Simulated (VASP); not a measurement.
# Mg2Si (Fm-3m) in VASP: notebook, part 2 of 2

VASP 6.6.1. The steps go on from the part before.

## Step 4: Elastic constants, r2SCAN

This run uses another cell than the first one, of 19.96 Å³/atom.

Contents of INCAR:

```
PREC     = Accurate       # precision mode
ENCUT    = 660            # plane-wave cutoff, eV
EDIFF    = 1E-8           # SCF threshold, eV
ISMEAR   = 0              # smearing method
SIGMA    = 0.01           # smearing width, eV
LREAL    = False          # projectors in reciprocal space
LASPH    = True           # aspherical terms in the spheres
NELM     = 120            # most SCF steps
ALGO     = Normal         # electronic algorithm
ISIF     = 3              # what is computed and relaxed
LWAVE    = False          # write WAVECAR
LCHARG   = False          # write CHGCAR
METAGGA  = R2SCAN         # meta-GGA
LMIXTAU  = True         
IBRION   = 6              # ionic algorithm
NFREE    = 2            
POTIM    = 0.015          # step
NSW      = 1              # ionic steps
GGA_COMPAT= False
```

Contents of KPOINTS:

```
Automatic mesh
0
Gamma
  6 6 6
```

Contents of POSCAR:

```
Mg2Si
1.0
    0.0000000000      3.1053585480      3.1053585480
    3.1053585480      0.0000000000      3.1053585480
    3.1053585480      3.1053585480      0.0000000000
Mg Si
2 1
Direct
    0.2500000000      0.2500000000      0.2500000000
    0.7500000000      0.7500000000      0.7500000000
    0.0000000000      0.0000000000      0.0000000000
```

Potentials or basis: VASP PAW PBE potentials, release 64 (Mg, Si).

Launch:

```sh
$ cat potpaw_PBE.64/Mg/POTCAR potpaw_PBE.64/Si/POTCAR > POTCAR
$ mpirun -np 1 vasp_std > vasp.out
```

OUTCAR:

```text
PREC = Accurate
   ENCUT = 660
   EDIFF = 1E-8
   ISMEAR = 0
   LREAL = False
   LASPH = True
   NELM = 120
   ISIF = 3
   METAGGA = R2SCAN
   IBRION = 6
   NFREE = 2
   POTIM = 0.015
   NSW = 1

 ion  position               nearest neighbor table
   1  0.250  0.250  0.250-   3 2.69   3 2.69   3 2.69   3 2.69   2 3.11   2 3.11   2 3.11   2 3.11
                             2 3.11   2 3.11
[... 719 lines left out ...]
      0.000000  0.000000  0.000000    -0.448201    0.583239    0.305415
[... 43 lines left out ...]
   9 f/i=    0.005119 THz     0.032164 2PiTHz    0.170756 cm-1     0.021171 meV
             X         Y         Z           dx          dy          dz
      1.552679  1.552679  1.552679     0.026526   -0.399931   -0.395622
      4.658038  4.658038  4.658038     0.026526   -0.399931   -0.395622
      0.000000  0.000000  0.000000     0.028482   -0.429425   -0.424797

--------------------------------------------------------------------------------------------------------

 ELASTIC MODULI CONTR FROM IONIC RELAXATION (kBar)
 Direction    XX          YY          ZZ          XY          YZ          ZX
 --------------------------------------------------------------------------------
 XX          -0.0000     -0.0000     -0.0000     -0.0000      0.0000     -0.0000
 YY          -0.0000     -0.0000     -0.0000     -0.0000      0.0000     -0.0000
 ZZ          -0.0000     -0.0000     -0.0000      0.0000      0.0000     -0.0000
 XY          -0.0000     -0.0000      0.0000    -44.3767     -0.0000     -0.0000
 YZ           0.0000      0.0000      0.0000     -0.0000    -44.3767      0.0000
 ZX          -0.0000     -0.0000     -0.0000     -0.0000      0.0000    -44.3767
 --------------------------------------------------------------------------------

 TOTAL ELASTIC MODULI (kBar)
 Direction    XX          YY          ZZ          XY          YZ          ZX
 --------------------------------------------------------------------------------
 XX        1449.8028    321.9125    321.9125      0.0000     -0.0000     -0.0000
 YY         321.9125   1449.8028    321.9125      0.0000     -0.0000     -0.0000
 ZZ         321.9125    321.9125   1449.8028      0.0000      0.0000     -0.0000
 XY           0.0000      0.0000      0.0000    580.2016     -0.0000     -0.0000
 YZ          -0.0000     -0.0000      0.0000     -0.0000    580.2016      0.0000
 ZX          -0.0000     -0.0000     -0.0000     -0.0000      0.0000    580.2016
 --------------------------------------------------------------------------------
```

stdout:

```text
POSCAR found type information on POSCAR MgSi
 POSCAR found :  2 types and       3 ions
 scaLAPACK will be used
 -----------------------------------------------------------------------------
|                                                                             |
|                                                                             |
|     You enforced a specific xc type in the INCAR file but a different       |
|     I HOPE YOU KNOW WHAT YOU ARE DOING!                                     |
|                                                                             |
[... 33 lines left out ...]
 Finite differences progress:
 bond charge predicted
 Finite differences progress:
 bond charge predicted
 Finite differences progress:
 bond charge predicted
 Finite differences progress:
 bond charge predicted
 Finite differences progress:
 bond charge predicted
 Finite differences progress:
```

Run time: 22 min. Hardware: 1 thread of Intel Xeon 6975P-C (Granite Rapids), shared host; peak memory 0.32 GiB.

What came out:

```
Elastic constants C11, C12, C44 : 149, 36, 58 GPa
Voigt bulk modulus              : 73 GPa
Highest phonon frequency at Γ   : 316 cm⁻¹
```

Phonon frequencies in cm⁻¹ (negative: imaginary):
```csv
q point,frequencies
"(0.000, 0.000, 0.000)",0 0 0 285 285 285 316 316 316
```

Elastic tensor in Voigt notation (GPa, in the Cartesian axes of the cell as first typed):
```
149  36  36   0   0   0
 36 149  36   0   0   0
 36  36 149   0   0   0
  0   0   0  58   0   0
  0   0   0   0  58   0
  0   0   0   0   0  58
```

Clamped-ion elastic tensor (GPa):
```
149  36  36   0   0   0
 36 149  36   0   0   0
 36  36 149   0   0   0
  0   0   0  62   0   0
  0   0   0   0  62   0
  0   0   0   0   0  62
```

On the elastic constants: the cell is under a pressure of 3.7 GPa, the mean of the first three numbers on the first "in kB" line of OUTCAR. With IBRION = 6, VASP's tables follow a convention in which the nine constants of the upper-left block (C11, C12, …, C33) lack the cell's pressure, while stability, moduli and sound speeds follow from the slopes of stress against strain, which include it. So 3.7 GPa was added to those nine, and the others, such as C44, are unchanged. That makes C11 149 GPa in place of 145, and the Voigt bulk modulus 73 GPa in place of 70. The table in the OUTCAR excerpt is as VASP printed it.

Caveat: the cell is under stress, which shifts elastic constants; the PAW data sets were made with another functional, which shifts forces and pressure a little.

## Step 5: Elastic constants, r2SCAN

This run uses another cell than the first one, of 18.59 Å³/atom.

Contents of INCAR:

```
PREC     = Accurate       # precision mode
ENCUT    = 660            # plane-wave cutoff, eV
EDIFF    = 1E-8           # SCF threshold, eV
ISMEAR   = 0              # smearing method
SIGMA    = 0.01           # smearing width, eV
LREAL    = F              # projectors in reciprocal space
LASPH    = T              # aspherical terms in the spheres
NELM     = 120            # most SCF steps
ALGO     = Normal         # electronic algorithm
ISIF     = 3              # what is computed and relaxed
LWAVE    = F              # write WAVECAR
LCHARG   = T              # write CHGCAR
METAGGA  = R2SCAN         # meta-GGA
LMIXTAU  = T            
NBANDS   = 11             # bands
IBRION   = 6              # ionic algorithm
NFREE    = 2            
POTIM    = 0.015          # step
NSW      = 1              # ionic steps
GGA_COMPAT= F
```

KPOINTS is that of step 4.

Contents of POSCAR:

```
Mg2Si
1.0
    0.0000000000      3.0322377451      3.0322377451
    3.0322377451      0.0000000000      3.0322377451
    3.0322377451      3.0322377451      0.0000000000
Mg Si
2 1
Direct
    0.2500000000      0.2500000000      0.2500000000
    0.7500000000      0.7500000000      0.7500000000
    0.0000000000      0.0000000000      0.0000000000
```

Launch:

```sh
$ cat potpaw_PBE.64/Mg/POTCAR potpaw_PBE.64/Si/POTCAR > POTCAR
$ mpirun -np 1 vasp_std > vasp.out
```

Wall time 52 min (1 thread of Oxide Virtual Turin-like, shared host); peak memory 0.27 GiB.

Results (log left out):

```yaml
Elastic_constants_C11_C12_C44: 177, 54, 67 GPa
Voigt_bulk_modulus: 95 GPa
Highest_phonon_frequency_at_Γ: 355 cm⁻¹
```

Phonon frequencies in cm⁻¹ (negative: imaginary):
| q point | frequencies |
| --- | --- |
| (0.000, 0.000, 0.000) | 0 0 0 311 311 311 355 355 355 |

Elastic tensor in Voigt notation (GPa, in the Cartesian axes of the cell as first typed):
```
177  54  54   0   0   0
 54 177  54   0   0   0
 54  54 177   0   0   0
  0   0   0  67   0   0
  0   0   0   0  67   0
  0   0   0   0   0  67
```

Clamped-ion elastic tensor (GPa):
```
177  54  54   0   0   0
 54 177  54   0   0   0
 54  54 177   0   0   0
  0   0   0  77   0   0
  0   0   0   0  77   0
  0   0   0   0   0  77
```

On the elastic constants: here the cell is under a pressure of 9.7 GPa, so 9.7 GPa was added to the nine constants of the upper-left block (C11, C12, …, C33). That makes C11 177 GPa in place of 167, and the Voigt bulk modulus 95 GPa in place of 86.

Caveat: the cell is under stress, which shifts elastic constants; the PAW data sets were made with another functional, which shifts forces and pressure a little.
